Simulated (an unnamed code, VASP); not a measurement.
**Two plane-wave programs on KMgF3**

The input POSCAR:

```
KMgF3
1.0
    3.9859000000      0.0000000000      0.0000000000
    0.0000000000      3.9859000000      0.0000000000
    0.0000000000      0.0000000000      3.9859000000
K Mg F
1 1 3
Direct
    0.5000000000      0.5000000000      0.5000000000
    0.0000000000      0.0000000000      0.0000000000
    0.0000000000      0.0000000000      0.5000000000
    0.0000000000      0.5000000000      0.0000000000
    0.5000000000      0.0000000000      0.0000000000
```

The input INCAR.step1:

```
PREC = Accurate
ENCUT = 520
EDIFF = 1E-5
ISMEAR = -1
SIGMA = 0.05
LREAL = False
LASPH = True
NELM = 60
ALGO = Normal
ISIF = 2
LWAVE = True
GGA = PE
NBANDS = 24
KPAR = 4
```

The input INCAR.step2:

```
PREC = Accurate
ENCUT = 520
EDIFF = 1E-6
ISMEAR = -1
SIGMA = 0.05
LREAL = False
LASPH = True
NELM = 60
ALGO = Normal
ISIF = 2
LWAVE = False
LCHARG = True
GGA = PE
LHFCALC = True
HFSCREEN = 0.2079
PRECFOCK = Fast
LVHAR = True
ISTART = 1
NBANDS = 24
KPAR = 4
```

KPOINTS

```
regular mesh
0
Gamma
  6 6 6
```

input

```
crystal:
  lattice:
    - [3.9859, 0.0, 0.0]
    - [0.0, 3.9859, 0.0]
    - [0.0, 0.0, 3.9859]
  atoms:
    - { symbol: K, position: [0.5, 0.5, 0.5] }
    - { symbol: Mg, position: [0.0, 0.0, 0.0] }
    - { symbol: F, position: [0.0, 0.0, 0.5] }
    - { symbol: F, position: [0.0, 0.5, 0.0] }
    - { symbol: F, position: [0.5, 0.0, 0.0] }
hamiltonian:
  xc: hse06
  pseudopotentials: { kind: paw }
kpoints:
  mp_grid: { grid: [6, 6, 6] }
  band_path:
    path:
      - [[0.0, 0.0, 0.0], [0.0, 0.5, 0.0], [0.5, 0.5, 0.0], [0.0, 0.0, 0.0], [0.5, 0.5, 0.5], [0.0, 0.5, 0.0]]
      - [[0.5, 0.5, 0.0], [0.5, 0.5, 0.5]]
    npoints: 4
scf:
  occupations: { method: fermi_dirac, width: 0.05 }
  n_extra_bands: 12
output:
  forces: true
  stress: true
  eigenvalues: true
  fatbands: false
  write_density: true
  write_potential: true
  elf: true
  volumetric_format: npy
```

Alike in both runs: functional HSE06; k mesh 6 × 6 × 6; occupations fermi-dirac, width 0.05 eV; no spin polarisation.

|  | VASP | unnamed code |
| --- | --- | --- |
| version | VASP 6.6.1 | unnamed code |
| potentials or method | VASP PAW PBE potentials, release 64 (K_sv, Mg, F) | unnamed-code PAW |
| plane-wave cutoff (eV) | 520 | 420 |
| valence electrons in the cell | 32 | 40 |
| task | single point | band structure |

The unnamed code gave:

| Property | Result |
| --- | --- |
| gap on the k mesh at the Fermi level (eV) | 9.58 |
| least direct gap on the mesh (eV) | 9.88 |
| pressure (GPa) | 1.1 |

What did VASP give for the same quantities?

gap on the k mesh at the Fermi level (eV): 9.53; least direct gap on the mesh (eV): 9.84; pressure (GPa): 1.0.

With one functional, cell and mesh, what is left measures potentials, basis and numerics. VASP's potentials hold 32 valence electrons a cell and the unnamed code's 40, so a difference there can come from the potentials and not from the codes.

Cost of the runs:

|  | VASP | unnamed code |
| --- | --- | --- |
| wall time | not given | 56 s |
| run on | 4 cores (one MPI rank each) | 2 threads |
| processor | Intel Xeon Platinum 8259CL (Skylake/Cascade Lake) | AMD EPYC 7R13 (Zen 3) |
| GPUs | none | 1 NVIDIA H100 GPU |
| launch command | `mpirun -np 4 vasp_std > vasp.out` | not recorded |

Each time is that of a single run on a shared host, so it is rough. A run may also have computed things that aren't shown. The unnamed code was a development build.
